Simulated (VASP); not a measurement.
Runs of VASP 6.6.1 on W. The structure is that of space group Fm-3m (No. 225), or close to it. The cells are those of the table. This isn't the form of W at room conditions, which is bcc.

```csv
task,cell,k mesh,smearing,gap on the mesh (eV),pressure (GPa),relaxed volume (Å³/atom)
relaxation of cell and atoms,"relaxed from a = 2.810 Å, angles 60.0°, 1 atom",16 × 16 × 16,fermi-dirac 0.15 eV,none,0.0,15.78
single point,"a = 2.810 Å, angles 60.0°, 1 atom",14 × 14 × 14,gaussian 0.1 eV,none,1.8,-
single point,"a = 2.810 Å, angles 60.0°, 1 atom",16 × 16 × 16,fermi-dirac 0.15 eV,none,1.8,-
relaxation of cell and atoms,"relaxed from a = 2.823 Å, angles 60.0°, 1 atom",14 × 14 × 14,gaussian 0.1 eV,none,0.0,(a)
```

Alike in all rows: level LDA; potentials or basis VASP PAW LDA potentials, release 64 (W_sv); no spin polarisation; cutoff (eV) 500.

Problem. Fill in the values left out.

Solution. (a) 15.77.

Caveats: spin-orbit coupling is left out, which moves the levels of the heavy elements.

A k mesh can miss the band edges, and the runs leave out spin-orbit coupling on W.

A gap of «none» marks levels without a gap at the run's occupations.

Wall-clock times: LDA single point (2 runs), 16 to 28 s each; LDA cell relaxation (2 runs), 49 s to 1.8 min each. They ran on one MPI rank of AMD EPYC 7R13. Launch command: `mpirun -np 1 vasp_std > vasp.out`. The times give a sense of scale, and aren't a controlled comparison. The hosts were shared with other jobs.
